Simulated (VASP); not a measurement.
# Re (P6/mmm) in VASP: notebook, part 2 of 2

VASP 6.6.1. Earlier steps stand in the parts before.

### 3 Single point, LDA (13.98 Å³/atom)

This run uses another cell than the first one, of 13.98 Å³/atom.

INCAR

```
SYSTEM = Re
PREC = Accurate
ENCUT = 520
EDIFF = 1E-7
ISMEAR = -1
SIGMA = 0.1
LREAL = .False.
LASPH = .True.
NELM = 100
ALGO = Normal
ISIF = 2
LWAVE = .False.
LCHARG = .False.
GGA = CA
NBANDS = 18
```

KPOINTS

```
Automatic mesh
0
Gamma
  10 10 13
  0 0 0
```

POSCAR

```
Re
1.0
    4.2603383399      0.0000000000      0.0000000000
   -2.1301691700      3.6895612311      0.0000000000
    0.0000000000      0.0000000000      2.6672696884
Re
3
Direct
    0.0000000000      0.0000000000      0.0000000000
    0.3333333333      0.6666666667      0.5000000000
    0.6666666667      0.3333333333      0.5000000000
```

Potentials or basis: VASP PAW LDA potentials, release 64 (Re).

Launch:

```bash
> cat potpaw_LDA.64/Re/POTCAR > POTCAR
> mpirun -np 1 vasp_std > vasp.out
```

It took 55 s on 1 thread of Intel Xeon (Emerald Rapids), shared host; peak memory 0.18 GiB.

It converged, with:

| Quantity | Value |
| --- | --- |
| Free energy | -40.6925 eV |
| Pressure | 18.9 GPa |
| Band gap on the k mesh | zero (an odd number of electrons rules out a gap without spin polarisation) |

Stress tensor (GPa, compression positive):
```
19.17  0.00  0.00
 0.00 19.17  0.00
 0.00  0.00 18.29
```

Levels at points of the mesh, in eV from the Fermi level:
```tsv
k point	band 8	band 9	band 10	band 11	band 12	band 13	band 14	band 15
(0.00, 0.00, 0.00)	-2.12	-0.94	-0.94	-0.04	-0.04	0.03	0.03	4.76
(0.50, 0.00, 0.00)	-1.96	-1.69	0.29	0.33	1.28	2.25	3.32	3.35
```

Caveat: the cell stands under pressure; spin-orbit coupling is left out, which moves the levels of the heavy elements.

### 4 Relaxation of cell and atoms, LDA

This run uses another cell than the first one, of 14.71 Å³/atom.

INCAR

```
SYSTEM = Re
PREC = Accurate ; ENCUT = 600
EDIFF = 1E-6 ; ISMEAR = -1
SIGMA = 0.1 ; LREAL = .False.
LASPH = .True. ; NELM = 100
ALGO = Normal ; ISIF = 3
LWAVE = .False. ; LCHARG = .False.
GGA = CA ; IBRION = 2
NSW = 80 ; EDIFFG = -0.01
```

KPOINTS

```
regular mesh
0
Gamma
  8 8 12
  0 0 0
```

POSCAR

```
Re
1.0
    4.3646887072      0.0000000000      0.0000000000
   -2.1823443536      3.7799313000      0.0000000000
    0.0000000000      0.0000000000      2.6755541775
Re
3
Direct
    0.0000000000      0.0000000000      0.0000000000
    0.3333333333      0.6666666667      0.5000000000
    0.6666666667      0.3333333333      0.5000000000
```

Launch:

```bash
> cat potpaw_LDA.64/Re/POTCAR > POTCAR
> mpirun -np 1 vasp_std > vasp.out
```

It took 2.4 min on 1 thread of Intel Xeon 8481C, shared host; peak memory 0.2 GiB.

Results (log left out):

| Property | Result |
| --- | --- |
| Free energy | -40.7958 eV |
| Relaxed volume | 14.60 Å³/atom |
| Relaxed cell | a = 4.320 Å, b = 4.320 Å, c = 2.710 Å, α = 90.00°, β = 90.00°, γ = 120.00° |
| Space group after relaxing (to 0.1 Å) | P6/mmm (No. 191) |
| Energy gained by relaxing | 9.7 meV/atom |
| Ionic steps | 6 |
| Pressure after relaxing | 0.0 GPa |
| Band gap on the k mesh | zero (an odd number of electrons rules out a gap without spin polarisation) |

Stress tensor (GPa, compression positive):
```
 0.08  0.00  0.00
 0.00  0.08  0.00
 0.00  0.00 -0.06
```

The path:
```csv
step,energy change (eV),largest force (eV/Å),pressure (GPa),volume (Å³)
1,0.0000,0.0000,-3.32,44.14
2,0.1104,0.0000,17.64,42.18
3,-0.0252,0.0000,2.21,43.55
4,-0.0252,0.0000,2.44,43.53
5,-0.0109,0.0000,-4.81,44.42
6,-0.0291,0.0000,0.03,43.81
```

Final structure:
```yaml
crystal:
  lattice:
    - [4.32049, 0.00000, 0.00000]
    - [-2.16024, 3.74165, 0.00000]
    - [0.00000, 0.00000, 2.70993]
  atoms:
    - { symbol: Re, position: [0.00000, 0.00000, 0.00000] }
    - { symbol: Re, position: [0.33333, 0.66667, 0.50000] }
    - { symbol: Re, position: [0.66667, 0.33333, 0.50000] }
```

Levels at points of the mesh, in eV from the Fermi level:
| k point | band 8 | band 9 | band 10 | band 11 | band 12 | band 13 |
| --- | --- | --- | --- | --- | --- | --- |
| (0.00, 0.00, 0.00) | -1.98 | -0.85 | -0.85 | -0.02 | -0.02 | 0.03 |
| (0.50, 0.00, 0.00) | -1.84 | -1.59 | 0.28 | 0.31 | 1.18 | 2.12 |
| (0.00, 0.00, 0.50) | -1.01 | -0.79 | -0.79 | 2.93 | 2.93 | 3.95 |
| (0.50, 0.00, 0.50) | -1.19 | -0.85 | -0.31 | 0.83 | 2.16 | 3.34 |

Caveat: the highest band is partly filled, so the run has too few bands; spin-orbit coupling is left out, which moves the levels of the heavy elements.

### 5 Single point, LDA (16.30 Å³/atom)

This run uses another cell than the first one, of 16.30 Å³/atom.

INCAR

```
PREC = Accurate
ENCUT = 520
EDIFF = 1E-6
ISMEAR = -1
SIGMA = 0.1
LREAL = False
LASPH = True
NELM = 100
ALGO = Normal
ISIF = 2
LWAVE = False
LCHARG = False
GGA = CA
NBANDS = 18
```

KPOINTS

```
regular mesh
0
Gamma
  10 10 13
```

POSCAR

```
Re
1.0
    4.4849714938      0.0000000000      0.0000000000
   -2.2424857469      3.8840992489      0.0000000000
    0.0000000000      0.0000000000      2.8079057493
Re
3
Direct
    0.0000000000      0.0000000000      0.0000000000
    0.3333333333      0.6666666667      0.5000000000
    0.6666666667      0.3333333333      0.5000000000
```

Potentials or basis: VASP PAW LDA potentials, release 64 (Re).

Launch:

```bash
> cat potpaw_LDA.64/Re/POTCAR > POTCAR
> mpirun -np 1 vasp_std > vasp.out
```

OUTCAR:

```text
PREC = Accurate
   ENCUT = 520
   EDIFF = 1E-6
   ISMEAR = -1
   LREAL = False
   LASPH = True
   NELM = 100
   ISIF = 2
   GGA = CA

 ion  position               nearest neighbor table
   1  0.000  0.000  0.000-   2 2.95   3 2.95   2 2.95   3 2.95   3 2.95   3 2.95   2 2.95   2 2.95
                             3 2.95   3 2.95   2 2.95   2 2.95
   2  0.333  0.667  0.500-   3 2.59   3 2.59   3 2.59   1 2.95   1 2.95   1 2.95   1 2.95   1 2.95
                             1 2.95
   3  0.667  0.333  0.500-   2 2.59   2 2.59   2 2.59   1 2.95   1 2.95   1 2.95   1 2.95   1 2.95
                             1 2.95

[... 702 lines left out ...]
  Direction    XX          YY          ZZ          XY          YZ          ZX
  --------------------------------------------------------------------------------------
  -------------------------------------------------------------------------------------
  Total      -10.7709954    -10.7709954     -9.4929523      0.0000000      0.0000000      0.0000000
  in kB     -352.8043183   -352.8043183   -310.9419734      0.0000000      0.0000000      0.0000000
  external PRESSURE =    -338.8502033 kB  Pullay stress =       0.0000000 kB

 VOLUME and BASIS-vectors are now :
 -----------------------------------------------------------------------------
  energy-cutoff  :      520.00
  volume of cell :       48.91
      direct lattice vectors                 reciprocal lattice vectors
     4.484971494  0.000000000  0.000000000     0.222966858  0.128729975  0.000000000
    -2.242485747  3.884099249  0.000000000     0.000000000  0.257459950  0.000000000
     0.000000000  0.000000000  2.807905749     0.000000000  0.000000000  0.356137310

 POSITION                                       TOTAL-FORCE (eV/Angst)
 -----------------------------------------------------------------------------------
      0.00000      0.00000      0.00000         0.000000      0.000000     -0.000000
     -0.00000      2.58940      1.40395         0.000000      0.000000     -0.000000
      2.24249      1.29470      1.40395        -0.000000     -0.000000      0.000000
 -----------------------------------------------------------------------------------
    total drift:                                0.000000      0.000000     -0.000000

  FREE ENERGIE OF THE ION-ELECTRON SYSTEM (eV)
  ---------------------------------------------------
  free  energy   TOTEN  =       -40.2036468811 eV

  energy  without entropy=      -40.1237689482  energy(sigma->0) =      -40.16370791
```

OSZICAR:

```text
N       E                     dE             d eps       ncg     rms          rms(c)
DAV:   1     0.182152911588E+03    0.18215E+03   -0.83307E+03  4106   0.113E+03
DAV:   2    -0.236419022828E+02   -0.20579E+03   -0.18957E+03  5130   0.564E+02
DAV:   3    -0.416412237720E+02   -0.17999E+02   -0.16550E+02  5970   0.174E+02
DAV:   4    -0.425717365217E+02   -0.93051E+00   -0.88691E+00  5878   0.364E+01
DAV:   5    -0.425964417770E+02   -0.24705E-01   -0.24462E-01  6022   0.647E+00    0.435E+01
DAV:   6    -0.407461806919E+02    0.18503E+01   -0.27649E+00  5854   0.219E+01    0.164E+01
DAV:   7    -0.405881911622E+02    0.15799E+00   -0.34399E+00  6362   0.234E+01    0.486E+00
DAV:   8    -0.402138734871E+02    0.37432E+00   -0.15551E+00  6362   0.145E+01    0.101E+00
DAV:   9    -0.402042206299E+02    0.96529E-02   -0.50302E-02  5398   0.189E+00    0.258E-01
DAV:  10    -0.402037659584E+02    0.45467E-03   -0.15814E-03  5906   0.549E-01    0.957E-02
DAV:  11    -0.402036539418E+02    0.11202E-03   -0.15211E-04  5626   0.126E-01    0.373E-02
DAV:  12    -0.402036468324E+02    0.71094E-05   -0.15371E-05  5830   0.643E-02    0.221E-02
DAV:  13    -0.402036468811E+02   -0.48652E-07   -0.29489E-07  2216   0.992E-03
   1 F= -.40203647E+02 E0= -.40163708E+02  d E =-.798779E-01
```

stdout:

```text
POSCAR found type information on POSCAR Re
 POSCAR found :  1 types and       3 ions
 scaLAPACK will be used
 LDA part: xc-table for (Slater(with rela. corr.)+CA(PZ))
 , standard interpolation
 POSCAR, INCAR and KPOINTS ok, starting setup
 FFT: planning ... GRIDC
 FFT: planning ... GRID_SOFT
 FFT: planning ... GRID
 WAVECAR not read
 entering main loop
```

Wall time 52 s (1 thread of Intel Xeon 8481C, shared host); peak memory 0.2 GiB.

What came out:

```yaml
Free_energy: -40.2036 eV
Pressure: -33.9 GPa
Band_gap_on_the_k_mesh: zero (an odd number of electrons rules out a gap without spin polarisation)
```

Caveat: the cell stands under tension; spin-orbit coupling is left out, which moves the levels of the heavy elements.

### 6 The runs side by side

```tsv
task	cell	k mesh	cutoff (eV)	gap on the mesh (eV)	pressure (GPa)
single point	a = 4.139, b = 4.139, c = 2.591 Å, angles 90.0, 90.0, 120.0°, 3 atoms	10 × 10 × 13	520	none	68.4
single point	a = 4.260, b = 4.260, c = 2.667 Å, angles 90.0, 90.0, 120.0°, 3 atoms	10 × 10 × 13	520	none	18.9
relaxation of cell and atoms	relaxed from a = 4.365, b = 4.365, c = 2.676 Å, angles 90.0, 90.0, 120.0°, 3 atoms	8 × 8 × 12	600	none	0.0
single point	a = 4.485, b = 4.485, c = 2.808 Å, angles 90.0, 90.0, 120.0°, 3 atoms	10 × 10 × 13	520	none	-33.9
```

Alike in all rows: level LDA; potentials or basis VASP PAW LDA potentials, release 64 (Re); no spin polarisation; smearing fermi-dirac 0.1 eV.

Caveats: spin-orbit coupling is left out, which moves the levels of the heavy elements; the stress differs along the axes, from 65 to 70 GPa (at least some runs); the cell stands under pressure (at least some runs); the highest band is partly filled, so the run has too few bands (at least some runs); the cell stands under tension (at least some runs).

Absolute energies hang on the potentials; compare differences alone.
